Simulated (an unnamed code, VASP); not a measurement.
## SiO: VASP beside the unnamed code

```
CELL_PARAMETERS angstrom
4.43482 0.00000 0.00000
0.00000 2.67474 0.00000
0.00000 0.00000 21.71438
ATOMIC_POSITIONS crystal
Si 0.16798 0.25000 0.30428
Si 0.66798 0.75000 0.20724
Si 0.66798 0.25000 0.59704
Si 0.16798 0.75000 0.50000
O 0.39202 0.75000 0.26992
O 0.89202 0.25000 0.24160
O 0.44395 0.75000 0.56268
O 0.94395 0.25000 0.53436
```

Alike in both runs: task single point; functional PBE; dispersion D3(BJ); k mesh 6 × 10 × 1; occupations gaussian, width 0.05 eV; no spin polarisation.

```csv
,VASP,unnamed code
version,VASP 6.6.1,unnamed code
potentials or method,"VASP PAW PBE potentials, release 64 (Si, O)","scalar-relativistic, plane waves, PAW"
plane-wave cutoff (eV),520,420
valence electrons in the cell,40,40
```

|  | VASP | unnamed code | unnamed code less VASP |
| --- | --- | --- | --- |
| gap on the k mesh at the Fermi level (eV) | 1.43 | 1.42 | -0.011 |
| rms of the force components (eV/Å) | 0.019 | 0.019 | -0.0001 |

Time and hardware:

|  | VASP | unnamed code |
| --- | --- | --- |
| wall time | not given | 21 s |
| run on | 1 core | 1 thread |
| processor | Intel Xeon 8259CL | Arm Neoverse V2 |
| launch command | `mpirun -np 1 vasp_std > vasp.out` | `dft run input.yaml --threads 1 --pin off --max-ram 3072MiB --backend cpu --events-out ev --progress --plain --runs-dir out` |

Each time is that of a single run on a shared host, so it is rough. A run may also have computed things that aren't shown. The unnamed code was a development build. These times show the scale of the cost.
